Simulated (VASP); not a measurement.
Here is a VASP 6.6.1 calculation.

INCAR

```
PREC = Accurate
ENCUT = 600
EDIFF = 1E-7
ISMEAR = 0
SIGMA = 0.02
LREAL = False
LASPH = True
NELM = 60
ALGO = Normal
ISIF = 3
LWAVE = False
LCHARG = False
GGA = CA
IBRION = 2
NSW = 100
EDIFFG = -0.005
```

The input KPOINTS:

```
Automatic mesh
0
Gamma
  12 12 2
```

The input POSCAR:

```
WS2
1.0
    3.1842228900      0.0000000000      0.0000000000
   -1.5921114500      2.7576179200      0.0000000000
    0.0000000000      0.0000000000     12.9782823600
W S
2 4
Direct
    0.3333333300      0.6666666700      0.2500000000
    0.6666666700      0.3333333300      0.7500000000
    0.3333333300      0.6666666700      0.6298049400
    0.6666666700      0.3333333300      0.1298049400
    0.3333333300      0.6666666700      0.8701950600
    0.6666666700      0.3333333300      0.3701950600
```

Potentials or basis: VASP PAW LDA potentials, release 64 (W_sv, S).

The run is started by

```sh
$ cat potpaw_LDA.64/W_sv/POTCAR potpaw_LDA.64/S/POTCAR > POTCAR
$ mpirun -np 1 vasp_std > vasp.out
```

Q: Estimate the space group after relaxing (to 0.1 Å).

A: P6_3/mmc (No. 194).

Q: Estimate the band gap on the k mesh.

A: 0.86 eV (least direct gap 1.88 eV).

The path:
```csv
step,energy change (eV),largest force (eV/Å),pressure (GPa),volume (Å³)
1,0.0000,0.2825,-5.34,113.96
2,0.2121,1.7315,12.84,103.83
3,-0.0645,0.3125,-0.22,110.53
4,-0.0645,0.3250,-0.10,110.46
5,-0.0780,0.0650,-0.15,109.52
6,-0.0781,0.0824,-0.14,109.59
7,-0.0813,0.0813,-0.16,109.26
8,-0.0905,0.0791,-0.15,108.28
9,-0.1066,0.0798,-0.05,106.33
10,-0.1174,0.0919,0.63,102.42
11,-0.1185,0.0978,0.44,103.39
12,-0.1119,0.2613,-1.87,103.71
13,-0.1193,0.0077,-0.14,103.47
14,-0.1194,0.0070,0.01,103.24
15,-0.1194,0.0023,-0.04,103.31
16,-0.1194,0.0156,0.09,103.25
17,-0.1194,0.0038,0.01,103.29
```

Caveat: spin-orbit coupling is left out, which moves the levels of the heavy elements. A k mesh can miss the band edges.

Cost: the LDA cell relaxation behind this (6 atoms in its input) needed 15 min of wall time on one MPI rank of Intel Xeon 6975P-C (Granite Rapids). The host was shared, so the time is rough.
